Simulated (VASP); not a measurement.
# SnO2 (P4_2/mnm) in VASP: notebook

Runs on SnO2. Level: PBE. Tasks: single point.

All numbers are computed with VASP 6.6.1; they aren't measurements. Logs are shortened: lines on timing, memory, paths and dates and some standing lists are left out, and cuts for length are marked.

## 1. The cell of the first run

It takes space group P4_2/mnm (No. 136, tetragonal). The conventional cell has a = 4.635 Å, b = 4.635 Å, c = 3.368 Å, α = 90.00°, β = 90.00°, γ = 90.00°. Sn (site symmetry mmm) has 6 O at 2.01 to 2.11 Å within 2.7 Å. Within 2.7 Å of O (site symmetry m2m) lie 3 Sn at 2.01 to 2.11 Å and 1 O at 2.54 Å.

## 2. Single point, PBE (strain -0.040 along x and y, +0.040 along z)

File INCAR:

```
SYSTEM = SnO2
  ALGO = Normal
  EDIFF = 1E-7
  ENCUT = 520
  GGA = PE
  ISIF = 2
  ISMEAR = 0
  LASPH = .TRUE.
  LCHARG = .FALSE.
  LREAL = .FALSE.
  LWAVE = .FALSE.
  NBANDS = 35
  NELM = 80
  PREC = Accurate
  SIGMA = 0.05
```

File KPOINTS:

```
k-points
0
G
  6 6 8
  0 0 0
```

File POSCAR:

```
SnO2
1.0
    4.6345967963      0.0000000000      0.0000000000
    0.0000000000      4.6345967963      0.0000000000
    0.0000000000      0.0000000000      3.3675105782
Sn O
2 4
Direct
    0.0000000000      0.0000000000      0.0000000000
    0.5000000000      0.5000000000      0.5000000000
    0.3066050863      0.3066050863      0.0000000000
    0.1933949137      0.8066050863      0.5000000000
    0.6933949137      0.6933949137      0.0000000000
    0.8066050863      0.1933949137      0.5000000000
```

Potentials or basis: VASP PAW PBE potentials, release 64 (Sn_d, O).

Run with:

```sh
$ cat potpaw_PBE.64/Sn_d/POTCAR potpaw_PBE.64/O/POTCAR > POTCAR
$ mpirun -np 1 vasp_std > vasp.out
```

OUTCAR:

```text
SYSTEM = SnO2
   EDIFF = 1E-7
   ENCUT = 520
   GGA = PE
   ISIF = 2
   ISMEAR = 0
   LASPH = .TRUE.
   LREAL = .FALSE.
   NELM = 80
   PREC = Accurate

 ion  position               nearest neighbor table
   1  0.000  0.000  0.000-   3 2.01   5 2.01   4 2.11   6 2.11   4 2.11   6 2.11   2 3.68   2 3.68
                             2 3.68   2 3.68   2 3.68   2 3.68   2 3.68   2 3.68
   2  0.500  0.500  0.500-   4 2.01   6 2.01   5 2.11   3 2.11   3 2.11   5 2.11   1 3.68   1 3.68
                             1 3.68   1 3.68   1 3.68   1 3.68   1 3.68   1 3.68
   3  0.307  0.307  0.000-   1 2.01   2 2.11   2 2.11
   4  0.193  0.807  0.500-   2 2.01   1 2.11   1 2.11
   5  0.693  0.693  0.000-   1 2.01   2 2.11   2 2.11
   6  0.807  0.193  0.500-   2 2.01   1 2.11   1 2.11

  LATTYP: Found a simple tetragonal cell.
 ALAT       =     4.6345967963
 C/A-ratio  =     0.7266027070

  Lattice vectors:

 A1 = (   4.6345967963,   0.0000000000,   0.0000000000)
 A2 = (   0.0000000000,   4.6345967963,   0.0000000000)
 A3 = (   0.0000000000,   0.0000000000,   3.3675105782)

Analysis of symmetry for initial positions (statically):
=====================================================================
 Subroutine PRICEL returns:
 Original cell was already a primitive cell.

 Routine SETGRP: Setting up the symmetry group for a
 simple tetragonal supercell.

 Subroutine GETGRP returns: Found 16 space group operations
 (whereof  8 operations were pure point group operations)
 out of a pool of 16 trial point group operations.

The static configuration has the point symmetry D_2h.
 The point group associated with its full space group is D_4h.

Analysis of symmetry for dynamics (positions and initial velocities):
=====================================================================
 Subroutine PRICEL returns:
 Original cell was already a primitive cell.

 Routine SETGRP: Setting up the symmetry group for a
 simple tetragonal supercell.

 Subroutine GETGRP returns: Found 16 space group operations
 (whereof  8 operations were pure point group operations)
 out of a pool of 16 trial point group operations.

The dynamic configuration has the point symmetry D_2h.
 The point group associated with its full space group is D_4h.

 Subroutine INISYM returns: Found 16 space group operations
 (whereof  8 operations are pure point group operations),
 and found     1 'primitive' translations

----------------------------------------------------------------------------------------

                                     Primitive cell

  volume of cell :      72.3324

  direct lattice vectors                    reciprocal lattice vectors
     4.634596796  0.000000000  0.000000000     0.215768500  0.000000000  0.000000000
     0.000000000  4.634596796  0.000000000     0.000000000  0.215768500  0.000000000
     0.000000000  0.000000000  3.367510578     0.000000000  0.000000000  0.296955266

  length of vectors
     4.634596796  4.634596796  3.367510578     0.215768500  0.215768500  0.296955266

  position of ions in fractional coordinates (direct lattice)
     0.000000000  0.000000000  0.000000000
     0.500000000  0.500000000  0.500000000
     0.306605086  0.306605086  0.000000000
     0.193394914  0.806605086  0.500000000
     0.693394914  0.693394914  0.000000000
     0.806605086  0.193394914  0.500000000

  ion indices of the primitive-cell ions
   primitive index   ion index
                 1           1
                 2           2
                 3           3
                 4           4
                 5           5
                 6           6

----------------------------------------------------------------------------------------

 KPOINTS: k-points

Automatic generation of k-mesh.
 Grid dimensions read from file:
 generate k-points for:    6    6    8

 Generating k-lattice:

  Cartesian coordinates                     Fractional coordinates (reciprocal lattice)
     0.035961417  0.000000000  0.000000000     0.166666667  0.000000000  0.000000000
     0.000000000  0.035961417  0.000000000     0.000000000  0.166666667  0.000000000
     0.000000000  0.000000000  0.037119408     0.000000000  0.000000000  0.125000000

  Length of vectors
     0.035961417  0.035961417  0.037119408

  Shift w.r.t. Gamma in fractional coordinates (k-lattice)
     0.000000000  0.000000000  0.000000000

 Subroutine IBZKPT returns following result:
 ===========================================

 Found     50 irreducible k-points:

 Following reciprocal coordinates:
            Coordinates               Weight
  0.000000  0.000000  0.000000      1.000000
  0.166667  0.000000  0.000000      4.000000
  0.333333  0.000000  0.000000      4.000000
  0.500000  0.000000  0.000000      2.000000
  0.166667  0.166667  0.000000      4.000000
  0.333333  0.166667  0.000000      8.000000
[... 16 lines left out ...]
  0.333333  0.000000  0.250000      8.000000
  0.500000  0.000000  0.250000      4.000000
 [... further k-points ...]
   k-points           NKPTS =     50   k-points in BZ     NKDIM =     50   number of bands    NBANDS=     35
   number of dos      NEDOS =    301   number of ions     NIONS =      6
   total plane-waves  NPLWV =  36288
   dimension x,y,z NGX =    36 NGY =   36 NGZ =   28
   dimension x,y,z NGXF=    72 NGYF=   72 NGZF=   56
   ions per type =               2   4
   NGX,Y,Z   is equivalent  to a cutoff of  12.91, 12.91, 13.82 a.u.
   NGXF,Y,Z  is equivalent  to a cutoff of  25.83, 25.83, 27.65 a.u.
 SYSTEM =  SnO2
   PREC   = accura    normal or accurate (medium, high low for compatibility)
   ISTART =      0    job   : 0-new  1-cont  2-samecut
   ICHARG =      2    charge: 1-file 2-atom 10-const
   ISPIN  =      1    spin polarized calculation?
   LNONCOLLINEAR =      F non collinear calculations
   LSORBIT =      F    spin-orbit coupling
   LASPH  =      T    aspherical Exc in radial PAW
   ENCUT  =  520.0 eV  38.22 Ry    6.18 a.u.   8.62  8.62  6.26*2*pi/ulx,y,z
   NELM   =     80;   NELMIN=  2; NELMDL= -5     # of ELM steps
   EDIFF  = 0.1E-06   stopping-criterion for ELM
   LREAL  =      F    real-space projection
   EDIFFG = 0.1E-05   stopping-criterion for IOM
   NSW    =      0    number of steps for IOM
   IBRION =     -1    ionic relax: 0-MD 1-quasi-New 2-CG
   NFREE  =      0    steps in history (QN), initial steepest desc. (CG)
   ISIF   =      2    stress and relaxation
   ISYM   =      2    0-nonsym 1-usesym 2-fastsym
   POTIM  = 0.5000    time-step for ionic-motion
   TEBEG  =    0.0;   TEEND  =   0.0 temperature during run
   PSTRESS=    0.0 pullay stress
   NELECT =      52.0000    total number of electrons
   NUPDOWN=      -1.0000    fix difference up-down
   EMIN   =  10.00;   EMAX   =-10.00  energy-range for DOS
   EFERMI =   0.00;   METHOD = LEGACY
   ISMEAR =     0;   SIGMA  =   0.05  broadening in eV -4-tet -1-fermi 0-gaus
   EFERMI_NEDOS =   21; number of points for ismear=-14 and -15
   IALGO  =     38    algorithm
   IMIX   =      4    mixing-type and parameters
     AMIX     =   0.40;   BMIX     =  1.00
     AMIX_MAG =   1.60;   BMIX_MAG =  1.00
  volume/ion in A,a.u.               =      12.06        81.35
  Fermi-wavevector in a.u.,A,eV,Ry     =   1.466555  2.771387 29.263182  2.150783
  Thomas-Fermi vector in A             =   2.582278
   LORBIT       =      0    0 simple, 1 ext, 2 COOP (PROOUT), +10 PAW based schemes
   GGA     = PE    functional components
   LHFCALC =     F    Hartree Fock is set to
   AEXX    =    0.0000 exact exchange contribution
   IVDW    =     0    specifies the selected vdW correction
   LEPSILON=     F    determine dielectric tensor
   LRPA    =     F    only Hartree local field effects (RPA)
 non-spin polarized calculation
 Gauss-broadening in eV      SIGMA  =   0.05
  energy-cutoff  :      520.00
  volume of cell :       72.33
 maximum number of plane-waves:      1973
 NGX is ok and might be reduce to    36

 number of electron      52.0000009 magnetization

 Free energy of the ion-electron system (eV)
  ---------------------------------------------------
  ext. energy  EPLUGINS =         0.00000000
  ---------------------------------------------------
  free energy    TOTEN  =       -37.07657243 eV

  energy without entropy =      -37.07657243  energy(sigma->0) =      -37.07657243

 E-fermi :   6.2510     XC(G=0): -11.2366

 val. band max:        6.0125168550   @ k =   0.0000   0.0000   0.0000
 cond. band min:       6.9331347140   @ k =   0.0000   0.0000   0.0000
 fundamental gap:      0.9206178590
 Fermi energy:         6.2509939207

 k-point     1 :       0.0000    0.0000    0.0000
  band No.  band energies     occupation
      1     -15.0321      2.00000
      2     -14.1496      2.00000
      3     -14.1067      2.00000
      4     -14.0669      2.00000
      5     -14.0354      2.00000
      6     -14.0354      2.00000
[... 27 lines left out ...]
     34      18.5801      0.00000
     35      18.8113      0.00000

 k-point     2 :       0.1667    0.0000    0.0000
  band No.  band energies     occupation
      1     -14.9871      2.00000
      2     -14.2114      2.00000
      3     -14.1201      2.00000
      4     -14.0688      2.00000
      5     -14.0332      2.00000
      6     -14.0330      2.00000
[... 27 lines left out ...]
     34      18.6474      0.00000
     35      18.7841      0.00000

 k-point     3 :       0.3333    0.0000    0.0000
  band No.  band energies     occupation
      1     -14.8561      2.00000
      2     -14.4154      2.00000
      3     -14.1038      2.00000
      4     -14.0748      2.00000
      5     -14.0285      2.00000
      6     -14.0282      2.00000
[... 27 lines left out ...]
     34      18.7058      0.00000
     35      18.8590      0.00000
[... 723 lines left out ...]
 k-point    23 :       0.3333    0.0000    0.2500
  band No.  band energies     occupation
      1     -14.7917      2.00000
      2     -14.6127      2.00000
      3     -14.2235      2.00000
      4     -14.0447      2.00000
      5     -13.9855      2.00000
      6     -13.9811      2.00000
[... 27 lines left out ...]
     34      18.3710      0.00000
     35      18.6251      0.00000

 k-point    24 :       0.5000    0.0000    0.2500
  band No.  band energies     occupation
      1     -14.7235      2.00000
      2     -14.7235      2.00000
      3     -14.1153      2.00000
      4     -14.1153      2.00000
      5     -13.9792      2.00000
      6     -13.9792      2.00000
[... 27 lines left out ...]
     34      18.4965      0.00000
     35      18.6200      0.00000

 [... further k-points ...]

------------------------ aborting loop because EDIFF is reached ----------------------------------------

  FORCE on cell =-STRESS in cart. coord.  units (eV):
  Direction    XX          YY          ZZ          XY          YZ          ZX
  --------------------------------------------------------------------------------------
  -------------------------------------------------------------------------------------
  Total        5.1523831      5.1523831     -1.0457044      0.0000000      0.0000000      0.0000000
  in kB      114.1263278    114.1263278    -23.1625645      0.0000000      0.0000000      0.0000000
  external PRESSURE =      68.3633637 kB  Pullay stress =       0.0000000 kB

 VOLUME and BASIS-vectors are now :
 -----------------------------------------------------------------------------
  energy-cutoff  :      520.00
  volume of cell :       72.33
      direct lattice vectors                 reciprocal lattice vectors
     4.634596796  0.000000000  0.000000000     0.215768500  0.000000000  0.000000000
     0.000000000  4.634596796  0.000000000     0.000000000  0.215768500  0.000000000
     0.000000000  0.000000000  3.367510578     0.000000000  0.000000000  0.296955266

 POSITION                                       TOTAL-FORCE (eV/Angst)
 -----------------------------------------------------------------------------------
      0.00000      0.00000      0.00000         0.000000      0.000000      0.000000
      2.31730      2.31730      1.68376         0.000000      0.000000      0.000000
      1.42099      1.42099      0.00000         0.127440      0.127440     -0.000000
      0.89631      3.73829      1.68376        -0.127440      0.127440     -0.000000
      3.21361      3.21361      0.00000        -0.127440     -0.127440      0.000000
      3.73829      0.89631      1.68376         0.127440     -0.127440      0.000000
 -----------------------------------------------------------------------------------
    total drift:                                0.000000      0.000000      0.000000

  FREE ENERGIE OF THE ION-ELECTRON SYSTEM (eV)
  ---------------------------------------------------
  free  energy   TOTEN  =       -37.0765724343 eV

  energy  without entropy=      -37.0765724343  energy(sigma->0) =      -37.07657243
```

Run time: 1.7 min. Hardware: 1 thread of Intel Xeon 8481C, shared host; peak memory 0.24 GiB.

What came out:

```
Free energy            : -37.0766 eV
Pressure               : 6.8 GPa
Largest force          : 0.180 eV/Å
Band gap on the k mesh : 0.92 eV
```

Forces in eV/Å, atoms in the order of the input:
```
Sn   0.000  0.000  0.000
Sn   0.000  0.000  0.000
O    0.127  0.127  0.000
O   -0.127  0.127  0.000
O   -0.127 -0.127  0.000
O    0.127 -0.127  0.000
```

Stress tensor (GPa, compression positive):
```
11.41  0.00  0.00
 0.00 11.41  0.00
 0.00  0.00 -2.32
```

Levels at points of the mesh, in eV from the valence-band top:
```tsv
k point	band 23	band 24	band 25	band 26	band 27	band 28	band 29	band 30
(0.00, 0.00, 0.00)	-1.36	-0.66	-0.66	0.00	0.92	5.42	5.78	5.78
(0.50, 0.00, 0.00)	-1.29	-1.29	-0.55	-0.55	4.27	4.27	6.55	6.55
(0.50, 0.50, 0.00)	-1.47	-1.47	-0.70	-0.70	4.49	4.49	7.15	7.15
(0.00, 0.00, 0.50)	-1.63	-1.63	-1.18	-1.18	5.94	5.94	9.74	9.74
(0.50, 0.00, 0.50)	-0.98	-0.98	-0.52	-0.52	6.33	6.33	8.31	8.31
(0.50, 0.50, 0.50)	-0.84	-0.84	-0.67	-0.67	4.80	4.80	8.91	8.91
```

Caveat: the cell differs from its parent crystal (strain -0.040 along x and y, +0.040 along z); the stress differs along the axes, from -2 to 11 GPa; spin-orbit coupling is left out, which moves the levels of the heavy elements.

(Part 1 of 2 ends here.)
